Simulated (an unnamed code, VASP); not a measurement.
# Se: VASP beside the unnamed code

Contents of INCAR:

```
PREC = Accurate
ENCUT = 520
EDIFF = 1E-8
ISMEAR = -1
SIGMA = 0.03
LREAL = F
LASPH = T
NELM = 60
ALGO = Normal
ISIF = 2
LWAVE = F
LCHARG = F
LEFG = T
NBANDS = 16
```

Contents of KPOINTS:

```
regular mesh
0
Gamma
  8 8 6
```

File POSCAR:

```
Se
1.0
    4.3551696776      0.0000000000      0.0000000000
   -2.1775848388      3.7716875786      0.0000000000
    0.0000000000      0.0000000000      4.8999555000
Se
3
Direct
    0.2170000000      0.0000000000      0.1666666667
    0.0000000000      0.2170000000      0.8333333333
    0.7830000000      0.7830000000      0.5000000000
```

Input for the unnamed code:

```yaml
crystal:
  lattice:
    - [4.3551696776, 0.0, 0.0]
    - [-2.1775848388, 3.7716875786, 0.0]
    - [0.0, 0.0, 4.8999555]
  atoms:
    - { symbol: Se, position: [0.217, 0.0, 0.1666666667] }
    - { symbol: Se, position: [0.0, 0.217, 0.8333333333] }
    - { symbol: Se, position: [0.783, 0.783, 0.5] }
kpoints:
  mp_grid: { grid: [8, 8, 6] }
scf:
  occupations: { method: fermi_dirac, width: 0.03 }
hamiltonian:
  xc: lda
  pseudopotentials: { kind: paw }
output:
  forces: true
  stress: true
  eigenvalues: true
  efg: { contact_densities: true }
```

Change from the starting cell: zz strain of -1 %, PAW files.

Alike in both runs: task electric field gradients; functional LDA; k mesh 8 × 8 × 6; occupations fermi-dirac, width 0.03 eV; no spin polarisation.

```csv
,VASP,unnamed code
version,VASP 6.6.1,unnamed code
potentials or method,"VASP PAW LDA potentials, release 64 (Se)","PAW with the unnamed code's default frozen-core files, scalar-relativistic"
plane-wave cutoff (eV),520,420
valence electrons in the cell,18,48
```

The unnamed code gave:

| Property | Result |
| --- | --- |
| pressure (GPa) | 2.3 |
| traceless stress, the component that is largest in VASP (GPa) | 1.97 |
| rms of the force components (eV/Å) | 0.614 |
| size of Vzz on the site where it differs most (V/Å²) | 499.3 |

Problem. Which values does VASP return?

Solution. Pressure (GPa): 2.6; traceless stress, the component that is largest in VASP (GPa): 2.09; rms of the force components (eV/Å): 0.653; size of Vzz on the site where it differs most (V/Å²): 483.5.

LDA's correlation is that of Perdew and Zunger in VASP and of Perdew and Wang (1992) in the unnamed code. Atom by atom the forces differ by 0.039 eV/Å (rms over components). VASP's potentials hold 18 valence electrons a cell and the unnamed code's 48, so a difference there can come from the potentials and not from the codes.

Run times:

- unnamed code: 7.7 s of wall time on 1 thread of an Intel Xeon Platinum 8488C (Sapphire Rapids), started by `dft run input.yaml --threads 1 --pin off --max-ram 6144MiB --backend cpu --events-out ev --progress --plain --runs-dir out`.

Each time is that of a single run on a host shared with other jobs, which can slow it. A run may also have computed things that aren't shown. The unnamed code was a development build. These times show the scale of the cost.
